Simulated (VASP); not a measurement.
A run of VASP 6.6.1:

INCAR

```
SYSTEM = TlB
PREC = Accurate
ENCUT = 600
EDIFF = 1E-6
ISMEAR = 0
SIGMA = 0.1
LREAL = .False.
LASPH = .True.
NELM = 80
ALGO = Normal
ISIF = 3
LWAVE = .False.
LCHARG = .False.
GGA = PE
IBRION = 2
NSW = 100
EDIFFG = -0.01
```

KPOINTS

```
regular mesh
0
Gamma
  12 12 12
  0 0 0
```

POSCAR

```
TlB
1.0
    0.0000000000      3.3687341426      3.3687341426
    3.3687341426      0.0000000000      3.3687341426
    3.3687341426      3.3687341426      0.0000000000
Tl B
2 2
Direct
    0.5000000000      0.5000000000      0.5000000000
    0.7500000000      0.7500000000      0.7500000000
    0.0000000000      0.0000000000      0.0000000000
    0.2500000000      0.2500000000      0.2500000000
```

Potentials or basis: VASP PAW PBE potentials, release 64 (Tl_d, B).

Launch:

```bash
$ cat potpaw_PBE.64/Tl_d/POTCAR potpaw_PBE.64/B/POTCAR > POTCAR
$ mpirun -np 1 vasp_std > vasp.out
```

Hardware: 1 thread of Intel(R) Xeon(R) Platinum 8488C (Sapphire Rapids), on a shared host.

Problem. How long does it take, and how much memory?

Solution. Wall time 3.4 min on 1 thread of Intel(R) Xeon(R) Platinum 8488C (Sapphire Rapids), on a shared host, peak memory 0.32 GiB. Counts: scf iterations 29, k points 72, ion steps 3.
